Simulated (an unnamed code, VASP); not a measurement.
B11As12: VASP beside the unnamed code

Contents of INCAR:

```
SYSTEM = B11As12
  PREC = Accurate
  ENCUT = 520
  EDIFF = 1E-7
  ISMEAR = 0
  SIGMA = 0.05
  LREAL = Auto
  LASPH = .TRUE.
  NELM = 80
  ALGO = Normal
  ISIF = 2
  LWAVE = .FALSE.
  LCHARG = .TRUE.
  LDIPOL = .TRUE.
  IDIPOL = 3
  DIPOL = 0.5 0.5 0.500
  GGA = PS
  LELF = .TRUE.
  LVHAR = .TRUE.
  LVACPOTAV = .TRUE.
  NBANDS = 64
```

File KPOINTS:

```
Automatic mesh
0
G
  6 5 1
  0 0 0
```

File POSCAR:

```
B11As12
1.0
    4.7678758036      0.0000000000      0.0000000000
   -2.3839379018      5.3306472025      0.0000000000
    0.0000000000      0.0000000000     26.7274238456
As B
12 11
Direct
    0.1000000000      0.7000000000      0.2806106583
    0.8000000000      0.1000000000      0.3204996295
    0.5000000000      0.5000000000      0.3603886007
    0.2000000000      0.9000000000      0.4002775720
    0.9000000000      0.3000000000      0.4401665432
    0.6000000000      0.7000000000      0.4800555144
    0.3000000000      0.1000000000      0.5199444856
    0.0000000000      0.5000000000      0.5598334568
    0.7000000000      0.9000000000      0.5997224280
    0.4000000000      0.3000000000      0.6396113993
    0.1000000000      0.7000000000      0.6795003705
    0.8000000000      0.1000000000      0.7193893417
    0.7000000000      0.4000000000      0.3005551439
    0.4000000000      0.8000000000      0.3404441151
    0.1000000000      0.2000000000      0.3803330863
    0.8000000000      0.6000000000      0.4202220576
    0.5000000000      0.0000000000      0.4601110288
    0.2000000000      0.4000000000      0.5000000000
    0.9000000000      0.8000000000      0.5398889712
    0.6000000000      0.2000000000      0.5797779424
    0.3000000000      0.6000000000      0.6196669137
    0.0000000000      0.0000000000      0.6595558849
    0.7000000000      0.4000000000      0.6994448561
```

Input for the unnamed code:

```yaml
crystal:
  lattice:
    - [4.7678758036, 0.0, 0.0]
    - [-2.3839379018, 5.3306472025, 0.0]
    - [0.0, 0.0, 26.7274238456]
  atoms:
    - { symbol: As, position: [0.1, 0.7, 0.2806106583] }
    - { symbol: B, position: [0.7, 0.4, 0.3005551439] }
    - { symbol: As, position: [0.8, 0.1, 0.3204996295] }
    - { symbol: B, position: [0.4, 0.8, 0.3404441151] }
    - { symbol: As, position: [0.5, 0.5, 0.3603886007] }
    - { symbol: B, position: [0.1, 0.2, 0.3803330863] }
    - { symbol: As, position: [0.2, 0.9, 0.400277572] }
    - { symbol: B, position: [0.8, 0.6, 0.4202220576] }
    - { symbol: As, position: [0.9, 0.3, 0.4401665432] }
    - { symbol: B, position: [0.5, 0.0, 0.4601110288] }
    - { symbol: As, position: [0.6, 0.7, 0.4800555144] }
    - { symbol: B, position: [0.2, 0.4, 0.5] }
    - { symbol: As, position: [0.3, 0.1, 0.5199444856] }
    - { symbol: B, position: [0.9, 0.8, 0.5398889712] }
    - { symbol: As, position: [0.0, 0.5, 0.5598334568] }
    - { symbol: B, position: [0.6, 0.2, 0.5797779424] }
    - { symbol: As, position: [0.7, 0.9, 0.599722428] }
    - { symbol: B, position: [0.3, 0.6, 0.6196669137] }
    - { symbol: As, position: [0.4, 0.3, 0.6396113993] }
    - { symbol: B, position: [0.0, 0.0, 0.6595558849] }
    - { symbol: As, position: [0.1, 0.7, 0.6795003705] }
    - { symbol: B, position: [0.7, 0.4, 0.6994448561] }
    - { symbol: As, position: [0.8, 0.1, 0.7193893417] }
basis:
  ecutwfc: 420
kpoints:
  mp_grid: { grid: [6, 5, 1] }
hamiltonian:
  xc: pbesol
scf:
  occupations: { method: gaussian, width: 0.05 }
output:
  forces: true
  stress: true
  eigenvalues: true
  write_density: true
  write_potential: true
  elf: true
  volumetric_format: npy
efield:
  axis: 3
  dipole_correction: true
  ramp_width: 0.04
```

Alike in both runs: task single point; functional PBEsol; k mesh 6 × 5 × 1; occupations gaussian, width 0.05 eV; no spin polarisation.

|  | VASP | unnamed code |
| --- | --- | --- |
| version | VASP 6.6.1 | unnamed code |
| potentials or method | VASP PAW PBE potentials, release 64 (As, B) | scalar-relativistic, plane waves, PAW |
| plane-wave cutoff (eV) | 520 | 420 |
| valence electrons in the cell | 93 | 213 |

The unnamed code gave:

* gap on the k mesh at the Fermi level (eV): none
* rms of the force components (eV/Å): 0.515
* work function, face that differs most (eV): 5.04

Which values does VASP return?

gap on the k mesh at the Fermi level (eV): none; rms of the force components (eV/Å): 0.512; work function, face that differs most (eV): 5.05.

VASP's potentials were made for PBE, not for PBEsol. A gap of «none» marks a metal or a gap that the smearing closes. The functional is the same, so the differences come from potentials, cutoffs and numerics. VASP's potentials hold 93 valence electrons a cell and the unnamed code's 213, so a difference there can come from the potentials and not from the codes. The unnamed code's warnings: xc potential rough in thin density.

Run times:

- unnamed code: 92 s of wall time on 2 threads of an Intel Xeon Platinum 8488C (Sapphire Rapids), started by `dft run input.yaml --threads 2 --pin off --max-ram 5120MiB --backend cpu --events-out ev --progress --plain --runs-dir out`.

Each time is that of a single run on a shared host, so it is rough. A time includes anything else that the run computed. The unnamed code was a development build.
